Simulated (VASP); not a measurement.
# LiF (Fm-3m) in VASP: settings compared

LiF is run at these levels: HSE06, r2SCAN; tasks: single point.

All numbers are computed with VASP 6.6.1; they aren't measurements. Logs are shortened: lines on timing, memory, paths and dates and some standing lists are left out, and cuts for length are marked.

## 1. The cell of the first run

The structure is cubic, space group Fm-3m (No. 225). Conventional cell: a = 4.107 Å, b = 4.107 Å, c = 4.107 Å, α = 90.00°, β = 90.00°, γ = 90.00°. Within 2.7 Å of F (site symmetry m-3m) lie 6 Li at 2.05 Å. Within 2.7 Å of Li (site symmetry m-3m) lie 6 F at 2.05 Å.

## 2. Single point, HSE06

Contents of POSCAR:

```
LiF
1.0
    0.0000000000      2.0535002244      2.0535002244
    2.0535002244      0.0000000000      2.0535002244
    2.0535002244      2.0535002244      0.0000000000
F Li
1 1
Direct
    0.5000000000      0.5000000000      0.5000000000
    0.0000000000      0.0000000000      0.0000000000
```

Contents of INCAR.step1:

```
  PREC = Accurate
  ENCUT = 520
  EDIFF = 1E-5
  ISMEAR = -1
  SIGMA = 0.05
  LREAL = False
  LASPH = True
  NELM = 80
  ALGO = Normal
  ISIF = 2
  LWAVE = True
  LCHARG = False
  NBANDS = 12
  GGA = PE
```

Contents of INCAR.step2:

```
  PREC = Accurate
  ENCUT = 520
  EDIFF = 1E-6
  ISMEAR = -1
  SIGMA = 0.05
  LREAL = False
  LASPH = True
  NELM = 80
  ALGO = Normal
  ISIF = 2
  LWAVE = False
  LCHARG = False
  GGA = PE
  LHFCALC = True
  HFSCREEN = 0.2079
  PRECFOCK = Normal
  NBANDS = 12
  ISTART = 1
```

Contents of KPOINTS:

```
regular mesh
0
Gamma
  8 8 8
```

Potentials or basis: VASP PAW PBE potentials, release 64 (F, Li_sv).

Started as:

```sh
$ cat potpaw_PBE.64/F/POTCAR potpaw_PBE.64/Li_sv/POTCAR > POTCAR
$ cp INCAR.step1 INCAR
$ mpirun -np 1 vasp_std > vasp.out
$ cp INCAR.step2 INCAR
$ mpirun -np 1 vasp_std > vasp.out
```

OUTCAR:

```text
PREC = Accurate
   ENCUT = 520
   EDIFF = 1E-6
   ISMEAR = -1
   LREAL = False
   LASPH = True
   NELM = 80
   ISIF = 2
   GGA = PE
   LHFCALC = True
   HFSCREEN = 0.2079
   PRECFOCK = Normal
   ISTART = 1

 ion  position               nearest neighbor table
   1  0.500  0.500  0.500-   2 2.05   2 2.05   2 2.05   2 2.05   2 2.05   2 2.05
   2  0.000  0.000  0.000-   1 2.05   1 2.05   1 2.05   1 2.05   1 2.05   1 2.05

  LATTYP: Found a face centered cubic cell.
 ALAT       =     4.1070004488

  Lattice vectors:

 A1 = (   0.0000000000,   2.0535002244,   2.0535002244)
 A2 = (   2.0535002244,   0.0000000000,   2.0535002244)
 A3 = (   2.0535002244,   2.0535002244,   0.0000000000)

Analysis of symmetry for initial positions (statically):
=====================================================================
 Subroutine PRICEL returns:
 Original cell was already a primitive cell.

 Routine SETGRP: Setting up the symmetry group for a
 face centered cubic supercell.

 Subroutine GETGRP returns: Found 48 space group operations
 (whereof 48 operations were pure point group operations)
 out of a pool of 48 trial point group operations.

The static configuration has the point symmetry O_h .

Analysis of symmetry for dynamics (positions and initial velocities):
=====================================================================
 Subroutine PRICEL returns:
 Original cell was already a primitive cell.

 Routine SETGRP: Setting up the symmetry group for a
 face centered cubic supercell.

 Subroutine GETGRP returns: Found 48 space group operations
 (whereof 48 operations were pure point group operations)
 out of a pool of 48 trial point group operations.

The dynamic configuration has the point symmetry O_h .

 Subroutine INISYM returns: Found 48 space group operations
 (whereof 48 operations are pure point group operations),
 and found     1 'primitive' translations

----------------------------------------------------------------------------------------

                                     Primitive cell

  volume of cell :      17.3187

  direct lattice vectors                    reciprocal lattice vectors
     0.000000000  2.053500224  2.053500224    -0.243486703  0.243486703  0.243486703
     2.053500224  0.000000000  2.053500224     0.243486703 -0.243486703  0.243486703
     2.053500224  2.053500224  0.000000000     0.243486703  0.243486703 -0.243486703

  length of vectors
     2.904087868  2.904087868  2.904087868     0.421731341  0.421731341  0.421731341

  position of ions in fractional coordinates (direct lattice)
     0.500000000  0.500000000  0.500000000
     0.000000000  0.000000000  0.000000000

  ion indices of the primitive-cell ions
   primitive index   ion index
                 1           1
                 2           2

----------------------------------------------------------------------------------------

 KPOINTS: regular mesh

Automatic generation of k-mesh.
 Grid dimensions read from file:
 generate k-points for:    8    8    8

 Generating k-lattice:

  Cartesian coordinates                     Fractional coordinates (reciprocal lattice)
    -0.030435838  0.030435838  0.030435838     0.125000000  0.000000000  0.000000000
     0.030435838 -0.030435838  0.030435838     0.000000000  0.125000000  0.000000000
     0.030435838  0.030435838 -0.030435838     0.000000000  0.000000000  0.125000000

  Length of vectors
     0.052716418  0.052716418  0.052716418

  Shift w.r.t. Gamma in fractional coordinates (k-lattice)
     0.000000000  0.000000000  0.000000000

 Subroutine IBZKPT returns following result:
 ===========================================

 Found     29 irreducible k-points:

 Following reciprocal coordinates:
            Coordinates               Weight
  0.000000  0.000000  0.000000      1.000000
  0.125000  0.000000  0.000000      8.000000
  0.250000  0.000000  0.000000      8.000000
  0.375000  0.000000  0.000000      8.000000
  0.500000  0.000000  0.000000      4.000000
  0.125000  0.125000  0.000000      6.000000
[... 16 lines left out ...]
  0.500000  0.250000  0.125000     48.000000
 -0.375000  0.250000  0.125000     24.000000
 [... further k-points ...]
   k-points           NKPTS =     29   k-points in BZ     NKDIM =    512   number of bands    NBANDS=     12
   number of dos      NEDOS =    301   number of ions     NIONS =      2
   total plane-waves  NPLWV =  13824
   dimension x,y,z NGX =    24 NGY =   24 NGZ =   24
   dimension x,y,z NGXF=    48 NGYF=   48 NGZF=   48
   ions per type =               1   1
   NGX,Y,Z   is equivalent  to a cutoff of  13.74, 13.74, 13.74 a.u.
   NGXF,Y,Z  is equivalent  to a cutoff of  27.48, 27.48, 27.48 a.u.
 SYSTEM =  unknown system
   PREC   = accura    normal or accurate (medium, high low for compatibility)
   ISTART =      1    job   : 0-new  1-cont  2-samecut
   ICHARG =      0    charge: 1-file 2-atom 10-const
   ISPIN  =      1    spin polarized calculation?
   LNONCOLLINEAR =      F non collinear calculations
   LSORBIT =      F    spin-orbit coupling
   LASPH  =      T    aspherical Exc in radial PAW
   ENCUT  =  520.0 eV  38.22 Ry    6.18 a.u.   5.40  5.40  5.40*2*pi/ulx,y,z
   NELM   =     80;   NELMIN=  2; NELMDL=  0     # of ELM steps
   EDIFF  = 0.1E-05   stopping-criterion for ELM
   LREAL  =      F    real-space projection
   EDIFFG = 0.1E-04   stopping-criterion for IOM
   NSW    =      0    number of steps for IOM
   IBRION =     -1    ionic relax: 0-MD 1-quasi-New 2-CG
   NFREE  =      0    steps in history (QN), initial steepest desc. (CG)
   ISIF   =      2    stress and relaxation
   ISYM   =      3    0-nonsym 1-usesym 2-fastsym
   POTIM  = 0.5000    time-step for ionic-motion
   TEBEG  =    0.0;   TEEND  =   0.0 temperature during run
   PSTRESS=    0.0 pullay stress
   NELECT =      10.0000    total number of electrons
   NUPDOWN=      -1.0000    fix difference up-down
   EMIN   =  10.00;   EMAX   =-10.00  energy-range for DOS
   EFERMI =   0.00;   METHOD = LEGACY
   ISMEAR =    -1;   SIGMA  =   0.05  broadening in eV -4-tet -1-fermi 0-gaus
   EFERMI_NEDOS =   21; number of points for ismear=-14 and -15
   IALGO  =     38    algorithm
   IMIX   =      1    mixing-type and parameters
     AMIX     =   0.40;   BMIX     =  1.00
     AMIX_MAG =   1.60;   BMIX_MAG =  1.00
  volume/ion in A,a.u.               =       8.66        58.44
  Fermi-wavevector in a.u.,A,eV,Ry     =   1.363233  2.576137 25.285123  1.858404
  Thomas-Fermi vector in A             =   2.489654
   LORBIT       =      0    0 simple, 1 ext, 2 COOP (PROOUT), +10 PAW based schemes
   GGA     = PE    functional components
   LHFCALC =     T    Hartree Fock is set to
   PRECFOCK=normal    Normal, Fast or Accurate (Low or Medium for compatibility)
   ENCUT4O =  -1.0   cutoff for four orbital integrals eV
   NKREDX  =     1    reduce k-point grid by
   NKREDY  =     1    reduce k-point grid by
   NKREDZ  =     1    reduce k-point grid by
   AEXX    =    0.2500 exact exchange contribution
   HFSCREEN=    0.2079 screening length (either q_TF or 0.3 A-1)
   HFSCREENC=   0.2079 screening length for correlation (either q_TF or 0.3 A-1)
   ENCUTFOCK=  -1.0 apply spherical cutoff to Coloumb kernel
   IVDW    =     0    specifies the selected vdW correction
   LEPSILON=     F    determine dielectric tensor
   LRPA    =     F    only Hartree local field effects (RPA)
 non-spin polarized calculation
  energy-cutoff  :      520.00
  volume of cell :       17.32
 maximum number of plane-waves:       489
 NGX is ok and might be reduce to    24

 number of electron      10.0000001 magnetization

 Free energy of the ion-electron system (eV)
  ---------------------------------------------------
  ext. energy  EPLUGINS =         0.00000000
  ---------------------------------------------------
  free energy    TOTEN  =       -11.37177044 eV

  energy without entropy =      -11.37177044  energy(sigma->0) =      -11.37177044

 E-fermi :  -1.8588     XC(G=0):  -7.9452

 val. band max:       -3.0545254468   @ k =   0.0000   0.0000   0.0000
 cond. band min:       7.7941528514   @ k =   0.0000   0.0000   0.0000
 fundamental gap:     10.8486782982
 Fermi energy:        -1.8588379496

 k-point     1 :       0.0000    0.0000    0.0000
  band No.  band energies     occupation
      1     -46.1813      2.00000
      2     -24.4706      2.00000
      3      -3.0545      2.00000
      4      -3.0545      2.00000
      5      -3.0545      2.00000
      6       7.7942      0.00000
      7      22.7592      0.00000
      8      22.7592      0.00000
      9      22.7592      0.00000
     10      23.1613      0.00000
     11      23.1613      0.00000
     12      23.1613      0.00000

 k-point     2 :       0.1250    0.0000    0.0000
  band No.  band energies     occupation
      1     -46.1748      2.00000
      2     -24.4145      2.00000
      3      -3.4770      2.00000
      4      -3.0894      2.00000
      5      -3.0894      2.00000
      6       8.2493      0.00000
      7      19.4661      0.00000
      8      21.1887      0.00000
      9      21.1888      0.00000
     10      24.3274      0.00000
     11      24.4715      0.00000
     12      24.4715      0.00000

 k-point     3 :       0.2500    0.0000    0.0000
  band No.  band energies     occupation
      1     -46.1585      2.00000
      2     -24.2728      2.00000
      3      -4.3940      2.00000
      4      -3.1715      2.00000
      5      -3.1715      2.00000
      6       9.1392      0.00000
      7      16.8459      0.00000
      8      19.4543      0.00000
      9      19.4544      0.00000
     10      25.6619      0.00000
     11      26.2923      0.00000
     12      26.2923      0.00000
[... 286 lines left out ...]
 k-point    23 :       0.5000    0.2500    0.1250
  band No.  band energies     occupation
      1     -46.1339      2.00000
      2     -24.0143      2.00000
      3      -5.1161      2.00000
      4      -4.1138      2.00000
      5      -3.4583      2.00000
      6      11.1784      0.00000
      7      14.9035      0.00000
      8      17.9655      0.00000
      9      18.3831      0.00000
     10      24.4702      0.00000
     11      28.9510      0.00000
     12      31.5904      0.00000

 k-point    24 :      -0.3750    0.2500    0.1250
  band No.  band energies     occupation
      1     -46.1285      2.00000
      2     -23.9576      2.00000
      3      -5.3193      2.00000
      4      -4.2198      2.00000
      5      -3.5265      2.00000
      6      11.4384      0.00000
      7      14.6744      0.00000
      8      17.8937      0.00000
      9      18.0027      0.00000
     10      26.2887      0.00000
     11      27.3801      0.00000
     12      32.8075      0.00000

 [... further k-points ...]
[... 5 lines left out ...]
  --------------------------------------------------------------------------------------
  -------------------------------------------------------------------------------------
  Total       -0.5065549     -0.5065549     -0.5065549     -0.0000000      0.0000000      0.0000000
  in kB      -46.8622163    -46.8622163    -46.8622163     -0.0000000      0.0000000      0.0000000
  external PRESSURE =     -46.8622163 kB  Pullay stress =       0.0000000 kB

 VOLUME and BASIS-vectors are now :
 -----------------------------------------------------------------------------
  energy-cutoff  :      520.00
  volume of cell :       17.32
      direct lattice vectors                 reciprocal lattice vectors
     0.000000000  2.053500224  2.053500224    -0.243486703  0.243486703  0.243486703
     2.053500224  0.000000000  2.053500224     0.243486703 -0.243486703  0.243486703
     2.053500224  2.053500224  0.000000000     0.243486703  0.243486703 -0.243486703

 POSITION                                       TOTAL-FORCE (eV/Angst)
 -----------------------------------------------------------------------------------
      2.05350      2.05350      2.05350        -0.000000      0.000000      0.000000
      0.00000      0.00000      0.00000         0.000000     -0.000000     -0.000000
 -----------------------------------------------------------------------------------
    total drift:                               -0.000000     -0.000000     -0.000000

  FREE ENERGIE OF THE ION-ELECTRON SYSTEM (eV)
  ---------------------------------------------------
  free  energy   TOTEN  =       -11.3717704415 eV

  energy  without entropy=      -11.3717704414  energy(sigma->0) =      -11.37177044
```

It took 56 min on 1 thread of Intel Xeon 8259CL, shared host; peak memory 0.25 GiB.

Results:

```
Free energy            : -11.3718 eV
Band gap on the k mesh : 10.85 eV
```

Caveat: the cutoff is under 1.25 times the usual one of these potentials, so pressure, stress and relaxed cells hold a basis-set (Pulay) error; the PAW data sets were made with another functional, which shifts forces and pressure a little.

## 3. Single point, r2SCAN (7.84 Å³/atom)

This run uses another cell than the first one, of 7.84 Å³/atom.

Contents of POSCAR:

```
LiF
1.0
    0.0000000000      1.9867804471      1.9867804471
    1.9867804471      0.0000000000      1.9867804471
    1.9867804471      1.9867804471      0.0000000000
F Li
1 1
Direct
    0.5000000000      0.5000000000      0.5000000000
    0.0000000000      0.0000000000      0.0000000000
```

Contents of INCAR.step1:

```
PREC = Accurate ; ENCUT = 830
ISMEAR = -1 ; SIGMA = 0.05
LREAL = False ; LASPH = True
NELM = 120 ; NBANDS = 12
GGA = PE ; ALGO = Normal
EDIFF = 1E-5 ; LWAVE = True
LCHARG = False ; GGA_COMPAT = False
```

Contents of INCAR.step2:

```
PREC = Accurate ; ENCUT = 830
EDIFF = 1E-6 ; ISMEAR = -1
SIGMA = 0.05 ; LREAL = False
LASPH = True ; NELM = 120
ALGO = Normal ; ISIF = 2
LWAVE = False ; LCHARG = False
METAGGA = R2SCAN ; LMIXTAU = True
NBANDS = 12 ; ISTART = 1
GGA_COMPAT = False
```

Contents of KPOINTS:

```
regular mesh
0
Gamma
  11 11 11
```

Potentials or basis: VASP PAW PBE potentials, release 64 (F, Li_sv).

Started as:

```sh
$ cat potpaw_PBE.64/F/POTCAR potpaw_PBE.64/Li_sv/POTCAR > POTCAR
$ cp INCAR.step1 INCAR
$ mpirun -np 1 vasp_std > vasp.out
$ cp INCAR.step2 INCAR
$ mpirun -np 1 vasp_std > vasp.out
```

Wall time 2.5 min (1 thread of Intel Xeon 8259CL, shared host); peak memory 0.16 GiB.

Results (log left out):

| Quantity | Value |
| --- | --- |
| Free energy | -11.9073 eV |
| Pressure | 0.5 GPa |
| Band gap on the k mesh | 10.67 eV |

Levels at points of the mesh, in eV from the valence-band top:
| k point | band 3 | band 4 | band 5 | band 6 | band 7 | band 8 |
| --- | --- | --- | --- | --- | --- | --- |
| (0.00, 0.00, 0.00) | 0.00 | 0.00 | 0.00 | 10.67 | 25.91 | 25.91 |

Caveat: the PAW data sets were made with another functional, which shifts forces and pressure a little; an odd mesh through Γ misses points on the zone boundary, where band edges can lie.

## 4. Single point, r2SCAN (8.01 Å³/atom)

This run uses another cell than the first one, of 8.01 Å³/atom.

Contents of POSCAR:

```
LiF
1.0
    0.0000000000      2.0004828142      2.0004828142
    2.0004828142      0.0000000000      2.0004828142
    2.0004828142      2.0004828142      0.0000000000
F Li
1 1
Direct
    0.5000000000      0.5000000000      0.5000000000
    0.0000000000      0.0000000000      0.0000000000
```

Contents of INCAR.step1:

```
SYSTEM = LiF
PREC = Accurate
ENCUT = 830
ISMEAR = -1
SIGMA = 0.05
LREAL = .FALSE.
LASPH = .TRUE.
NELM = 120
NBANDS = 12
GGA = PE
ALGO = Normal
EDIFF = 1E-5
LWAVE = .TRUE.
LCHARG = .FALSE.
GGA_COMPAT = .FALSE.
```

Contents of INCAR.step2:

```
SYSTEM = LiF
PREC = Accurate
ENCUT = 830
EDIFF = 1E-6
ISMEAR = -1
SIGMA = 0.05
LREAL = .FALSE.
LASPH = .TRUE.
NELM = 120
ALGO = Normal
ISIF = 2
LWAVE = .FALSE.
LCHARG = .TRUE.
METAGGA = R2SCAN
LMIXTAU = .TRUE.
LELF = .TRUE.
LVHAR = .TRUE.
NBANDS = 12
ISTART = 1
GGA_COMPAT = .FALSE.
```

Contents of KPOINTS:

```
regular mesh
0
G
  11 11 11
  0 0 0
```

Started as:

```sh
$ cat potpaw_PBE.64/F/POTCAR potpaw_PBE.64/Li_sv/POTCAR > POTCAR
$ cp INCAR.step1 INCAR
$ mpirun -np 1 vasp_std > vasp.out
$ cp INCAR.step2 INCAR
$ mpirun -np 1 vasp_std > vasp.out
```

Run time: 2.7 min. Hardware: 1 thread of Intel Xeon 8259CL, shared host; peak memory 0.16 GiB.

Results (log left out):

```yaml
Free_energy: -11.9071 eV
Pressure: -1.0 GPa
Band_gap_on_the_k_mesh: 10.45 eV
```

Levels at points of the mesh, in eV from the valence-band top:
```tsv
k point	band 2	band 3	band 4	band 5	band 6	band 7	band 8	band 9
(0.00, 0.00, 0.00)	-21.15	0.00	0.00	0.00	10.45	25.70	25.70	25.70
```

Caveat: the PAW data sets were made with another functional, which shifts forces and pressure a little; an odd mesh through Γ misses points on the zone boundary, where band edges can lie.

## 5. Single point, r2SCAN (8.33 Å³/atom)

This run uses another cell than the first one, of 8.33 Å³/atom.

Contents of POSCAR:

```
LiF
1.0
    0.0000000000      2.0273381371      2.0273381371
    2.0273381371      0.0000000000      2.0273381371
    2.0273381371      2.0273381371      0.0000000000
F Li
1 1
Direct
    0.5000000000      0.5000000000      0.5000000000
    0.0000000000      0.0000000000      0.0000000000
```

Contents of INCAR.step1:

```
SYSTEM = LiF
PREC = Accurate ; ENCUT = 830
ISMEAR = -1 ; SIGMA = 0.05
LREAL = .FALSE. ; LASPH = .TRUE.
NELM = 120 ; NBANDS = 12
GGA = PE ; ALGO = Normal
EDIFF = 1E-5 ; LWAVE = .TRUE.
LCHARG = .FALSE. ; GGA_COMPAT = .FALSE.
```

Contents of INCAR.step2:

```
SYSTEM = LiF
PREC = Accurate ; ENCUT = 830
EDIFF = 1E-6 ; ISMEAR = -1
SIGMA = 0.05 ; LREAL = .FALSE.
LASPH = .TRUE. ; NELM = 120
ALGO = Normal ; ISIF = 2
LWAVE = .FALSE. ; LCHARG = .FALSE.
METAGGA = R2SCAN ; LMIXTAU = .TRUE.
NBANDS = 12 ; ISTART = 1
GGA_COMPAT = .FALSE.
```

KPOINTS is that of step 4.

Started as:

```sh
$ cat potpaw_PBE.64/F/POTCAR potpaw_PBE.64/Li_sv/POTCAR > POTCAR
$ cp INCAR.step1 INCAR
$ mpirun -np 1 vasp_std > vasp.out
$ cp INCAR.step2 INCAR
$ mpirun -np 1 vasp_std > vasp.out
```

Run time: 2.5 min. Hardware: 1 thread of Intel Xeon 8259CL, shared host; peak memory 0.17 GiB.

It converged, with:

| Quantity | Value |
| --- | --- |
| Free energy | -11.8975 eV |
| Pressure | -3.9 GPa |
| Band gap on the k mesh | 10.07 eV |

Levels at points of the mesh, in eV from the valence-band top:
```csv
k point,band 3,band 4,band 5,band 6,band 7,band 8
"(0.00, 0.00, 0.00)",0.00,0.00,0.00,10.07,25.30,25.30
```

Caveat: the cell stands under tension; the PAW data sets were made with another functional, which shifts forces and pressure a little; an odd mesh through Γ misses points on the zone boundary, where band edges can lie.

## 6. Summary

```tsv
level	cell	k mesh	cutoff (eV)	grid for exact exchange (PRECFOCK)	share of exact exchange	screening parameter	gap on the mesh (eV)	pressure (GPa)
HSE06	a = 2.904 Å, angles 60.0°, 2 atoms	8 × 8 × 8	520	Normal	0.25	0.2079 1/Å	10.85	-
r2SCAN	a = 2.810 Å, angles 60.0°, 2 atoms	11 × 11 × 11	830	-	-	-	10.67	0.5
r2SCAN	a = 2.829 Å, angles 60.0°, 2 atoms	11 × 11 × 11	830	-	-	-	10.45	-1.0
r2SCAN	a = 2.867 Å, angles 60.0°, 2 atoms	11 × 11 × 11	830	-	-	-	10.07	-3.9
```

Alike in all rows: task single point; potentials or basis VASP PAW PBE potentials, release 64 (F, Li_sv); no spin polarisation; smearing fermi-dirac 0.05 eV.

Caveats: the PAW data sets were made with another functional, which shifts forces and pressure a little; an odd mesh through Γ misses points on the zone boundary, where band edges can lie (at least some runs); the cutoff is under 1.25 times the usual one of these potentials, so pressure, stress and relaxed cells hold a basis-set (Pulay) error (at least some runs); the cell stands under tension (at least some runs).

Total energies depend on the potentials used, so only differences within one code and one set of settings carry meaning.
